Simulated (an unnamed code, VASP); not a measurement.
# HfSi in VASP and in the unnamed code

```xyz
8
Lattice="7.2746 0.0000 0.0000 0.0000 3.5486 0.0000 0.0000 0.0000 5.2250" Properties=species:S:1:pos:R:3 pbc="T T T"
Hf    1.2775    0.8872    0.6590
Hf    2.3598    2.6615    3.2716
Hf    4.9148    0.8872    1.9535
Hf    5.9971    2.6615    4.5660
Si    0.3118    0.8872    3.3391
Si    3.3255    2.6615    0.7266
Si    3.9491    0.8872    4.4984
Si    6.9628    2.6615    1.8859
```

Change from the starting cell: strain +0.0600 x Voigt [1, -1, 0, 0, 0, 0], atoms carried along.

Alike in both runs: task single point; functional r2SCAN; k mesh 6 × 10 × 8; occupations gaussian, width 0.15 eV; no spin polarisation.

|  | VASP | unnamed code |
| --- | --- | --- |
| version | VASP 6.6.1 | unnamed code |
| potentials or method | VASP PAW PBE potentials, release 64 (Hf_pv, Si) | scalar-relativistic, plane waves, PAW |
| plane-wave cutoff (eV) | 520 | 500 |
| valence electrons in the cell | 56 | 120 |

```tsv
	VASP	unnamed code	unnamed code less VASP
gap on the k mesh at the Fermi level (eV)	none	none	-
pressure (GPa)	1.0	1.4	+0.36
traceless stress, the component that is largest in VASP (GPa)	8.15	8.20	+0.049
rms of the force components (eV/Å)	0.217	0.216	-0.0005
```

VASP's potentials were made for PBE, not for r2SCAN. Atom by atom the forces differ by 0.003 eV/Å (rms over components). A gap of «none» marks a metal or a gap that the smearing closes. VASP's potentials hold 56 valence electrons a cell and the unnamed code's 120, so a difference there can come from the potentials and not from the codes.

Neither program's run includes spin-orbit coupling.

Run times:

- unnamed code: 112 s of wall time on 2 threads of an Arm Neoverse V1, started by `dft run input.yaml --threads 2 --pin off --max-ram 5120MiB --backend cpu --events-out ev --progress --plain --runs-dir out`.

Each run was timed once on a host shared with other jobs, which can slow it. A run may also have computed things that aren't shown. The unnamed code was a development build.
